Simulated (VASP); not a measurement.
# BN (F-43m) in VASP: a series of runs, part 2 of 3

VASP 6.6.1.

### Step 3. Vibrations by perturbation theory, LDA (5.62 Å³/atom)

This run uses another cell than the first one, of 5.62 Å³/atom.

The input, INCAR:

```
SYSTEM = BN
PREC = Accurate
ENCUT = 600
EDIFF = 1E-8
ISMEAR = 0
SIGMA = 0.01
LREAL = .FALSE.
LASPH = .TRUE.
NELM = 120
ALGO = Normal
ISIF = 2
LWAVE = .FALSE.
LCHARG = .TRUE.
NBANDS = 11
IBRION = 8
NSW = 1
LEPSILON = .TRUE.
GGA_COMPAT = .FALSE.
```

The input, KPOINTS:

```
regular mesh
0
G
  12 12 12
  0 0 0
```

The input, POSCAR:

```
BN
1.0
    0.0000000000      1.7782590945      1.7782590945
    1.7782590945      0.0000000000      1.7782590945
    1.7782590945      1.7782590945      0.0000000000
B N
1 1
Direct
    0.0000000000      0.0000000000      0.0000000000
    0.2500000000      0.2500000000      0.2500000000
```

Potentials or basis: VASP PAW LDA potentials, release 64 (B, N).

Started as:

```sh
cat potpaw_LDA.64/B/POTCAR potpaw_LDA.64/N/POTCAR > POTCAR
mpirun -np 1 vasp_std > vasp.out
```

OUTCAR:

```text
SYSTEM = BN
   PREC = Accurate
   ENCUT = 600
   EDIFF = 1E-8
   ISMEAR = 0
   LREAL = .FALSE.
   LASPH = .TRUE.
   NELM = 120
   ISIF = 2
   IBRION = 8
   NSW = 1
   LEPSILON = .TRUE.

 ion  position               nearest neighbor table
   1  0.000  0.000  0.000-   2 1.54   2 1.54   2 1.54   2 1.54
   2  0.250  0.250  0.250-   1 1.54   1 1.54   1 1.54   1 1.54

  LATTYP: Found a face centered cubic cell.
 ALAT       =     3.5565181890

  Lattice vectors:

 A1 = (   0.0000000000,   1.7782590945,   1.7782590945)
 A2 = (   1.7782590945,   0.0000000000,   1.7782590945)
 A3 = (   1.7782590945,   1.7782590945,   0.0000000000)

Analysis of symmetry for initial positions (statically):
=====================================================================
 Subroutine PRICEL returns:
 Original cell was already a primitive cell.

 Routine SETGRP: Setting up the symmetry group for a
 face centered cubic supercell.

 Subroutine GETGRP returns: Found 24 space group operations
 (whereof 24 operations were pure point group operations)
 out of a pool of 48 trial point group operations.

The static configuration has the point symmetry T_d .

Analysis of symmetry for dynamics (positions and initial velocities):
=====================================================================
 Subroutine PRICEL returns:
 Original cell was already a primitive cell.

 Routine SETGRP: Setting up the symmetry group for a
 face centered cubic supercell.

 Subroutine GETGRP returns: Found 24 space group operations
 (whereof 24 operations were pure point group operations)
 out of a pool of 48 trial point group operations.

The dynamic configuration has the point symmetry T_d .

 Subroutine INISYM returns: Found 24 space group operations
 (whereof 24 operations are pure point group operations),
 and found     1 'primitive' translations

----------------------------------------------------------------------------------------

                                     Primitive cell

  volume of cell :      11.2464

  direct lattice vectors                    reciprocal lattice vectors
     0.000000000  1.778259095  1.778259095    -0.281173875  0.281173875  0.281173875
     1.778259095  0.000000000  1.778259095     0.281173875 -0.281173875  0.281173875
     1.778259095  1.778259095  0.000000000     0.281173875  0.281173875 -0.281173875

  length of vectors
     2.514838129  2.514838129  2.514838129     0.487007437  0.487007437  0.487007437

  position of ions in fractional coordinates (direct lattice)
     0.000000000  0.000000000  0.000000000
     0.250000000  0.250000000  0.250000000

  ion indices of the primitive-cell ions
[... 524 lines left out ...]
    -0.00047 -1.02777  0.00000
    -1.02777 -0.00047  0.00000
     0.00000  0.00000  0.00035

--------------------------------------- Ionic step        4  -------------------------------------------

------------------------ aborting loop because EDIFF is reached ----------------------------------------

[... ionic steps 5 to 6 ...]

--------------------------------------- Ionic step        7  -------------------------------------------

 Free energy of the ion-electron system (eV)
  ---------------------------------------------------
  ---------------------------------------------------
  free energy    TOTEN  =        -0.22755149 eV

  energy without entropy =       -0.22755149

------------------------ aborting loop because EDIFF is reached ----------------------------------------

 INTERNAL STRAIN TENSOR  FOR ION    2  DIRECTION 1   (eV/Angst):
 -----------------------------------------------------------------------------
    -0.01940  0.00000  0.00000
     0.00000  0.01096 -3.91401
     0.00000 -3.91401  0.01096

 MACROSCOPIC STATIC DIELECTRIC TENSOR (including local field effects in DFT)
 ------------------------------------------------------
           4.546504     0.000000    -0.000000
           0.000000     4.546504     0.000000
           0.000000     0.000000     4.546504
 ------------------------------------------------------

 PIEZOELECTRIC TENSOR (including local field effects)  for field in x, y, z        (e  Angst)
          XX          YY          ZZ          XY          YZ          ZX
  --------------------------------------------------------------------------------
  x     0.00000    -0.00000    -0.00000     0.00000    -0.72202     0.00000
  y    -0.00000     0.00000     0.00000     0.00000     0.00000    -0.72202
  z     0.00000    -0.00000     0.00000    -0.72202     0.00000     0.00000

 PIEZOELECTRIC TENSOR (including local field effects)  for field in x, y, z        (C/m^2)
          XX          YY          ZZ          XY          YZ          ZX
  --------------------------------------------------------------------------------
  x     0.00000    -0.00000    -0.00000     0.00000    -1.02859     0.00000
  y    -0.00000     0.00000     0.00000     0.00000     0.00000    -1.02859
  z     0.00000    -0.00000     0.00000    -1.02859     0.00000     0.00000

 BORN EFFECTIVE CHARGES (including local field effects) (in |e|, cummulative output)
 ---------------------------------------------------------------------------------
 ion    1
    1     1.86303    -0.00000    -0.00000
    2    -0.00000     1.86303    -0.00000
    3     0.00000     0.00000     1.86303
 ion    2
    1    -1.86303     0.00000     0.00000
    2     0.00000    -1.86303     0.00000
    3     0.00000    -0.00000    -1.86303

 INTERNAL STRAIN TENSOR FOR ION    2 for displacements in x,y,z  (eV/Angst):
          X           Y           Z          XY          YZ          ZX
  --------------------------------------------------------------------------------
  x    -0.00000     0.00000     0.00000     0.00000    -3.91401     0.00000
  y    -0.00000     0.00000    -0.00000     0.00000     0.00000    -3.91401
  z     0.00000     0.00000    -0.00000    -3.91401     0.00000     0.00000

 SECOND DERIVATIVES (NOT SYMMETRIZED)
 ------------------------------------
               1X          1Y          1Z          2X          2Y          2Z
  1X   -27.008369    0.000000    0.000000   27.008369    0.000000    0.000000
  1Y     0.000000  -27.008369    0.000000    0.000000   27.008369    0.000000
  1Z     0.000000    0.000000  -27.008369    0.000000    0.000000   27.008369
  2X    27.007304    0.000000    0.000000  -27.007304    0.000000    0.000000
  2Y     0.000000   27.007304    0.000000    0.000000  -27.007304    0.000000
  2Z     0.000000    0.000000   27.007304    0.000000    0.000000  -27.007304

 Eigenvectors and eigenvalues of the dynamical matrix
 ----------------------------------------------------

   1 f  =   32.893842 THz   206.678103 2PiTHz 1097.220453 cm-1   136.037937 meV
             X         Y         Z           dx          dy          dz
      0.000000  0.000000  0.000000    -0.751194    0.000000    0.000000
      0.889130  0.889130  0.889130     0.660081    0.000000    0.000000
[... 21 lines left out ...]
   6 f/i=    0.000322 THz     0.002021 2PiTHz    0.010732 cm-1     0.001331 meV
             X         Y         Z           dx          dy          dz
      0.000000  0.000000  0.000000     0.000000   -0.660081    0.000000
      0.889130  0.889130  0.889130     0.000000   -0.751194    0.000000

--------------------------------------------------------------------------------------------------------

 MACROSCOPIC STATIC DIELECTRIC TENSOR IONIC CONTRIBUTION
 ------------------------------------------------------
           2.067769    -0.000000    -0.000000
          -0.000000     2.067769     0.000000
          -0.000000     0.000000     2.067769
 ------------------------------------------------------

 ELASTIC MODULI CONTR FROM IONIC RELAXATION (kBar)
 Direction    XX          YY          ZZ          XY          YZ          ZX
 --------------------------------------------------------------------------------
 XX          -0.0000      0.0000      0.0000      0.0000     -0.0000     -0.0000
 YY           0.0000     -0.0000      0.0000      0.0000      0.0000     -0.0000
 ZZ           0.0000      0.0000     -0.0000     -0.0000      0.0000     -0.0000
 XY           0.0000      0.0000     -0.0000    -76.9984      0.0000     -0.0000
 YZ          -0.0000      0.0000      0.0000      0.0000    -76.9984      0.0000
 ZX          -0.0000     -0.0000     -0.0000     -0.0000      0.0000    -76.9984
 --------------------------------------------------------------------------------

 PIEZOELECTRIC TENSOR IONIC CONTR  for field in x, y, z        (C/m^2)
          XX          YY          ZZ          XY          YZ          ZX
  --------------------------------------------------------------------------------
  x     0.00000    -0.00000    -0.00000    -0.00000     0.37546    -0.00000
  y     0.00000     0.00000     0.00000     0.00000    -0.00000     0.37546
  z    -0.00000    -0.00000     0.00000     0.37546    -0.00000     0.00000
```

OSZICAR:

```text
N       E                     dE             d eps       ncg     rms          rms(c)
DAV:   1     0.115614966107E+02    0.11561E+02   -0.55479E+03  1624   0.817E+02
DAV:   2    -0.201136863535E+02   -0.31675E+02   -0.30927E+02  1886   0.167E+02
DAV:   3    -0.206319137952E+02   -0.51823E+00   -0.51735E+00  1878   0.179E+01
DAV:   4    -0.206324750390E+02   -0.56124E-03   -0.56124E-03  1677   0.731E-01
[... 127 lines left out ...]
RMM:   6    -0.227553544909E+00   -0.87034E-05    0.83176E-07 10359   0.890E-04    0.406E-04
RMM:   7    -0.227551783863E+00    0.17610E-05    0.44997E-07 10639   0.329E-04    0.467E-05
RMM:   8    -0.227551541280E+00    0.24258E-06    0.71846E-09 10803   0.155E-05    0.198E-05
RMM:   9    -0.227551492008E+00    0.49273E-07   -0.11150E-08 10871   0.130E-05    0.892E-07
RMM:  10    -0.227551493506E+00   -0.14985E-08    0.38908E-10  7514   0.641E-07    0.353E-07
 Linear response finished
```

stdout:

```text
POSCAR found type information on POSCAR B N
 POSCAR found :  2 types and       2 ions
 scaLAPACK will be used
 LDA part: xc-table for (Slater(with rela. corr.)+CA(PZ))
 , standard interpolation
 POSCAR, INCAR and KPOINTS ok, starting setup
 FFT: planning ... GRIDC
 FFT: planning ... GRID_SOFT
 FFT: planning ... GRID
[... 24 lines left out ...]
 Linear response to external field, progress :
  Direction:   3
 dielectric tensor                  component  3 :     0.390     0.656     4.547
 Linear response DOF=           2
 Linear response progress:
 first order change of Fermi-energy   0.94202E+00
 force on displaced ion       1 direction 1 : -27.008   0.000   0.000
 Born effective charge ion    1 direction 1 :   1.863   0.000   0.000
 Linear response progress:
 first order change of Fermi-energy  -0.94187E+00
 force on displaced ion       2 direction 1 : -27.007   0.000   0.000
 Born effective charge ion    2 direction 1 :  -1.863   0.000   0.000
 Born effective charges drift removed
 Linear response finished
```

Run time: 3.3 min. Hardware: 1 thread of Intel Xeon 8481C, shared host; peak memory 0.21 GiB.

Results:

```yaml
Electronic_dielectric_tensor_diagonal: 4.55
Born_charges_mean_of_the_diagonal: B +1.86; N -1.86 e
Highest_phonon_frequency_at_Γ_LO-TO_splitting_left_out: 1097 cm⁻¹
```

Phonon frequencies in cm⁻¹ (negative: imaginary):
```tsv
q point	frequencies
(0.000, 0.000, 0.000)	0 0 0 1097 1097 1097
```

Electronic dielectric tensor:
```
4.55 0.00 0.00
0.00 4.55 0.00
0.00 0.00 4.55
```

Born effective charge tensors (e):
atom 1, B
```
1.86 0.00 0.00
0.00 1.86 0.00
0.00 0.00 1.86
```
atom 2, N
```
-1.86  0.00  0.00
 0.00 -1.86  0.00
 0.00  0.00 -1.86
```

Caveat: the cell stands under pressure or tension, which shifts response properties.

(Part 2 of 3 ends here.)
